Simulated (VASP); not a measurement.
# W3C4 in VASP: single point with PBE

Aim: the single point of W3C4 with PBE.

All numbers are computed with VASP 6.6.1; they aren't measurements. Logs are shortened: lines on timing, memory, paths and dates and some standing lists are left out, and cuts for length are marked.

**1. The cell of the first run**

The cell holds a slab with vacuum, 7 atoms: a = 2.920 Å, b = 2.920 Å, c = 28.583 Å, α = 90.00°, β = 90.00°, γ = 120.00°.

**2. Single point, PBE**

Input file INCAR:

```
ALGO = Normal
DIPOL = 0.5 0.5 0.350
EDIFF = 1E-7
ENCUT = 520
GGA = PE
IDIPOL = 3
ISIF = 2
ISMEAR = 1
LASPH = T
LCHARG = F
LDIPOL = T
LREAL = F
LWAVE = F
NBANDS = 38
NELM = 100
PREC = Accurate
SIGMA = 0.1
```

Input file KPOINTS:

```
k-points
0
Gamma
  15 15 1
```

Input file POSCAR:

```
W3C4
1.0
    1.4602435473      2.5292160153      0.0000000000
   -2.9204870946      0.0000000000      0.0000000000
    0.0000000000      0.0000000000     28.5828597884
C W
4 3
Direct
    0.6666666667      0.3333333333      0.2099160142
    0.6666666667      0.3333333333      0.3010417810
    0.6666666667      0.3333333333      0.3983421608
    0.6666666667      0.3333333333      0.4894660285
    0.0000000000      0.0000000000      0.2481045523
    0.0000000000      0.0000000000      0.3496915078
    0.0000000000      0.0000000000      0.4512777472
```

Potentials or basis: VASP PAW PBE potentials, release 64 (C, W_sv).

Launch:

```sh
$ cat potpaw_PBE.64/C/POTCAR potpaw_PBE.64/W_sv/POTCAR > POTCAR
$ mpirun -np 1 vasp_std > vasp.out
```

OUTCAR:

```text
EDIFF = 1E-7
   ENCUT = 520
   GGA = PE
   ISIF = 2
   ISMEAR = 1
   LASPH = T
   LREAL = F
   NELM = 100
   PREC = Accurate

 ion  position               nearest neighbor table
   1  0.667  0.333  0.210-   5 2.01   5 2.01   5 2.01
   2  0.667  0.333  0.301-   6 2.19   6 2.19   6 2.19   5 2.27   5 2.27   5 2.27
   3  0.667  0.333  0.398-   6 2.19   6 2.19   6 2.19   7 2.27   7 2.27   7 2.27
   4  0.667  0.333  0.489-   7 2.01   7 2.01   7 2.01
   5  0.000  0.000  0.248-   1 2.01   1 2.01   1 2.01   2 2.27   2 2.27   2 2.27   6 2.90
   6  0.000  0.000  0.350-   2 2.19   2 2.19   2 2.19   3 2.19   3 2.19   3 2.19   7 2.90   5 2.90

   7  0.000  0.000  0.451-   4 2.01   4 2.01   4 2.01   3 2.27   3 2.27   3 2.27   6 2.90

  LATTYP: Found a hexagonal cell.
 ALAT       =     2.9204870946
 C/A-ratio  =     9.7870180086

  Lattice vectors:

 A1 = (   1.4602435473,   2.5292160153,   0.0000000000)
 A2 = (  -2.9204870946,   0.0000000000,   0.0000000000)
 A3 = (   0.0000000000,   0.0000000000,  28.5828597884)

Analysis of symmetry for initial positions (statically):
=====================================================================
 Subroutine PRICEL returns:
 Original cell was already a primitive cell.

 Routine SETGRP: Setting up the symmetry group for a
 hexagonal supercell.

 Subroutine GETGRP returns: Found 12 space group operations
 (whereof  6 operations were pure point group operations)
 out of a pool of 24 trial point group operations.

The static configuration has the point symmetry C_3v.
 The point group associated with its full space group is D_3h.

Analysis of symmetry for dynamics (positions and initial velocities):
=====================================================================
 Subroutine PRICEL returns:
 Original cell was already a primitive cell.

 Routine SETGRP: Setting up the symmetry group for a
 hexagonal supercell.

 Subroutine GETGRP returns: Found 12 space group operations
 (whereof  6 operations were pure point group operations)
 out of a pool of 24 trial point group operations.

The dynamic configuration has the point symmetry C_3v.
 The point group associated with its full space group is D_3h.

 Subroutine INISYM returns: Found 12 space group operations
 (whereof  6 operations are pure point group operations),
 and found     1 'primitive' translations

----------------------------------------------------------------------------------------

                                     Primitive cell

  volume of cell :     211.1285

  direct lattice vectors                    reciprocal lattice vectors
     1.460243547  2.529216015  0.000000000     0.000000000  0.395379435  0.000000000
    -2.920487095  0.000000000  0.000000000    -0.342408635  0.197689718  0.000000000
     0.000000000  0.000000000 28.582859788     0.000000000  0.000000000  0.034986002

  length of vectors
     2.920487095  2.920487095 28.582859788     0.395379435  0.395379435  0.034986002

  position of ions in fractional coordinates (direct lattice)
     0.666666667  0.333333333  0.209916014
     0.666666667  0.333333333  0.301041781
     0.666666667  0.333333333  0.398342161
     0.666666667  0.333333333  0.489466028
     0.000000000  0.000000000  0.248104552
     0.000000000  0.000000000  0.349691508
     0.000000000  0.000000000  0.451277747

  ion indices of the primitive-cell ions
   primitive index   ion index
                 1           1
                 2           2
                 3           3
                 4           4
                 5           5
                 6           6
                 7           7

----------------------------------------------------------------------------------------

 KPOINTS: k-points

Automatic generation of k-mesh.
 Grid dimensions read from file:
 generate k-points for:   15   15    1

 Generating k-lattice:

  Cartesian coordinates                     Fractional coordinates (reciprocal lattice)
     0.000000000  0.026358629  0.000000000     0.066666667  0.000000000  0.000000000
    -0.022827242  0.013179315  0.000000000     0.000000000  0.066666667  0.000000000
     0.000000000  0.000000000  0.034986002     0.000000000  0.000000000  1.000000000

  Length of vectors
     0.026358629  0.026358629  0.034986002

  Shift w.r.t. Gamma in fractional coordinates (k-lattice)
     0.000000000  0.000000000  0.000000000

 Subroutine IBZKPT returns following result:
 ===========================================

 Found     27 irreducible k-points:

 Following reciprocal coordinates:
            Coordinates               Weight
  0.000000  0.000000  0.000000      1.000000
  0.066667  0.000000  0.000000      6.000000
  0.133333  0.000000  0.000000      6.000000
  0.200000  0.000000  0.000000      6.000000
  0.266667  0.000000  0.000000      6.000000
  0.333333  0.000000  0.000000      6.000000
[... 16 lines left out ...]
  0.333333  0.200000  0.000000     12.000000
  0.400000  0.200000  0.000000      6.000000
 [... further k-points ...]
   k-points           NKPTS =     27   k-points in BZ     NKDIM =     27   number of bands    NBANDS=     38
   number of dos      NEDOS =    301   number of ions     NIONS =      7
   total plane-waves  NPLWV = 124416
   dimension x,y,z NGX =    24 NGY =   24 NGZ =  216
   dimension x,y,z NGXF=    48 NGYF=   48 NGZF=  432
   ions per type =               4   3
   NGX,Y,Z   is equivalent  to a cutoff of  13.66, 13.66, 12.56 a.u.
   NGXF,Y,Z  is equivalent  to a cutoff of  27.32, 27.32, 25.13 a.u.
 SYSTEM =  unknown system
   PREC   = accura    normal or accurate (medium, high low for compatibility)
   ISTART =      0    job   : 0-new  1-cont  2-samecut
   ICHARG =      2    charge: 1-file 2-atom 10-const
   ISPIN  =      1    spin polarized calculation?
   LNONCOLLINEAR =      F non collinear calculations
   LSORBIT =      F    spin-orbit coupling
   LASPH  =      T    aspherical Exc in radial PAW
   ENCUT  =  520.0 eV  38.22 Ry    6.18 a.u.   5.43  5.43 53.15*2*pi/ulx,y,z
   NELM   =    100;   NELMIN=  2; NELMDL= -5     # of ELM steps
   EDIFF  = 0.1E-06   stopping-criterion for ELM
   LREAL  =      F    real-space projection
   EDIFFG = 0.1E-05   stopping-criterion for IOM
   NSW    =      0    number of steps for IOM
   IBRION =     -1    ionic relax: 0-MD 1-quasi-New 2-CG
   NFREE  =      0    steps in history (QN), initial steepest desc. (CG)
   ISIF   =      2    stress and relaxation
   ISYM   =      2    0-nonsym 1-usesym 2-fastsym
   POTIM  = 0.5000    time-step for ionic-motion
   TEBEG  =    0.0;   TEEND  =   0.0 temperature during run
   PSTRESS=    0.0 pullay stress
   NELECT =      58.0000    total number of electrons
   NUPDOWN=      -1.0000    fix difference up-down
   EMIN   =  10.00;   EMAX   =-10.00  energy-range for DOS
   EFERMI =   0.00;   METHOD = LEGACY
   ISMEAR =     1;   SIGMA  =   0.10  broadening in eV -4-tet -1-fermi 0-gaus
   EFERMI_NEDOS =   21; number of points for ismear=-14 and -15
   IALGO  =     38    algorithm
   IMIX   =      4    mixing-type and parameters
     AMIX     =   0.40;   BMIX     =  1.00
     AMIX_MAG =   1.60;   BMIX_MAG =  1.00
  volume/ion in A,a.u.               =      30.16       203.54
  Fermi-wavevector in a.u.,A,eV,Ry     =   1.064229  2.011102 15.409740  1.132584
  Thomas-Fermi vector in A             =   2.199741
   LORBIT       =      0    0 simple, 1 ext, 2 COOP (PROOUT), +10 PAW based schemes
   GGA     = PE    functional components
   LHFCALC =     F    Hartree Fock is set to
   AEXX    =    0.0000 exact exchange contribution
   IVDW    =     0    specifies the selected vdW correction
   LEPSILON=     F    determine dielectric tensor
   LRPA    =     F    only Hartree local field effects (RPA)
 non-spin polarized calculation
 Methfessel and Paxton  Order N= 1 SIGMA  =   0.10
  energy-cutoff  :      520.00
  volume of cell :      211.13
 maximum number of plane-waves:      5787
 NGX is ok and might be reduce to    24
   NGX = 11   NGY = 11   NGZ =107

 dipolmoment           0.000000      0.000000      0.000005 electrons x Angstroem

 number of electron      57.9999998 magnetization

 dipolmoment           0.000000      0.000000     -0.000255 electrons x Angstroem

 Free energy of the ion-electron system (eV)
  ---------------------------------------------------
  ext. energy  EPLUGINS =         0.00000000
  ---------------------------------------------------
  free energy    TOTEN  =       -71.23232896 eV

  energy without entropy =      -71.23249974  energy(sigma->0) =      -71.23238589

 E-fermi :  -0.7654     XC(G=0):  -5.0624

 val. band max:       -0.8625053948   @ k =   0.4667   0.0667   0.0000
 cond. band min:      -0.7631980973   @ k =   0.2667   0.2667   0.0000
 fundamental gap:      0.0993072975
 Fermi energy:        -0.7653792245

 k-point     1 :       0.0000    0.0000    0.0000
  band No.  band energies     occupation
      1     -74.6064      2.00000
      2     -74.5917      2.00000
      3     -74.5825      2.00000
      4     -39.1360      2.00000
      5     -38.8955      2.00000
      6     -38.7077      2.00000
[... 30 lines left out ...]
     37       4.1423      0.00000
     38       4.9752      0.00000

 k-point     2 :       0.0667    0.0000    0.0000
  band No.  band energies     occupation
      1     -74.6040      2.00000
      2     -74.5892      2.00000
      3     -74.5801      2.00000
      4     -39.1294      2.00000
      5     -38.8897      2.00000
      6     -38.7032      2.00000
[... 30 lines left out ...]
     37       4.3650      0.00000
     38       4.8242      0.00000
[... 859 lines left out ...]
     37       4.5913      0.00000
     38       5.0335      0.00000

 k-point    24 :       0.4000    0.2000    0.0000
  band No.  band energies     occupation
      1     -74.5465      2.00000
      2     -74.5303      2.00000
      3     -74.5220      2.00000
      4     -39.3082      2.00000
      5     -39.2993      2.00000
      6     -39.1473      2.00000
[... 30 lines left out ...]
     37       5.0407      0.00000
     38       5.0467      0.00000

 [... further k-points ...]

------------------------ aborting loop because EDIFF is reached ----------------------------------------

 vacuum level on the upper side and lower side of the slab       (xc-potential included)        -0.077        -0.071

  FORCE on cell =-STRESS in cart. coord.  units (eV):
  Direction    XX          YY          ZZ          XY          YZ          ZX
  --------------------------------------------------------------------------------------
  -------------------------------------------------------------------------------------
  Total        8.3916325      8.3916325      0.4963248      0.0000000     -0.0000000      0.0000000
  in kB       63.6810400     63.6810400      3.7664282      0.0000000     -0.0000000      0.0000000
  external PRESSURE =      43.7095027 kB  Pullay stress =       0.0000000 kB

 VOLUME and BASIS-vectors are now :
 -----------------------------------------------------------------------------
  energy-cutoff  :      520.00
  volume of cell :      211.13
      direct lattice vectors                 reciprocal lattice vectors
     1.460243547  2.529216015  0.000000000     0.000000000  0.395379435  0.000000000
    -2.920487095  0.000000000  0.000000000    -0.342408635  0.197689718  0.000000000
     0.000000000  0.000000000 28.582859788     0.000000000  0.000000000  0.034986002

 POSITION                                       TOTAL-FORCE (eV/Angst)
 -----------------------------------------------------------------------------------
      0.00000      1.68614      6.00000        -0.000000     -0.000000     -0.092027
      0.00000      1.68614      8.60464        -0.000000     -0.000000     -0.004760
      0.00000      1.68614     11.38576        -0.000000     -0.000000      0.004760
      0.00000      1.68614     13.99034        -0.000000     -0.000000      0.092027
      0.00000      0.00000      7.09154         0.000000      0.000000      0.035640
      0.00000      0.00000      9.99518         0.000000      0.000000     -0.000000
      0.00000      0.00000     12.89881         0.000000      0.000000     -0.035640
 -----------------------------------------------------------------------------------
    total drift:                               -0.000000     -0.000000     -0.054290

  FREE ENERGIE OF THE ION-ELECTRON SYSTEM (eV)
  ---------------------------------------------------
  free  energy   TOTEN  =       -71.2323289606 eV

  energy  without entropy=      -71.2324997368  energy(sigma->0) =      -71.23238589

 vacuum level on the upper side and lower side of the slab         5.424         5.430
```

Wall time 3.9 min (1 thread of Intel Xeon 6975P-C (Granite Rapids), shared host); peak memory 0.44 GiB.

What came out:

```yaml
Free_energy: -71.2323 eV
Largest_force: 0.092 eV/Å
Band_gap_on_the_k_mesh: zero (bands 29 and 30 overlap by 0.70 eV)
```

Forces on the atoms (eV/Å):
```
C    0.000  0.000 -0.092
C    0.000  0.000 -0.005
C    0.000  0.000  0.005
C    0.000  0.000  0.092
W    0.000  0.000  0.036
W    0.000  0.000  0.000
W    0.000  0.000 -0.036
```

Levels at points of the mesh, in eV from the Fermi level:
| k point | band 25 | band 26 | band 27 | band 28 | band 29 | band 30 | band 31 | band 32 | band 33 | band 34 |
| --- | --- | --- | --- | --- | --- | --- | --- | --- | --- | --- |
| (0.00, 0.00, 0.00) | -2.33 | -1.54 | -1.54 | 0.01 | 0.59 | 0.59 | 1.28 | 2.04 | 2.04 | 3.04 |

Caveat: spin-orbit coupling is left out, which moves the levels of the heavy elements.

The gap in the log of VASP goes by the Fermi energy; the results here count the filled bands.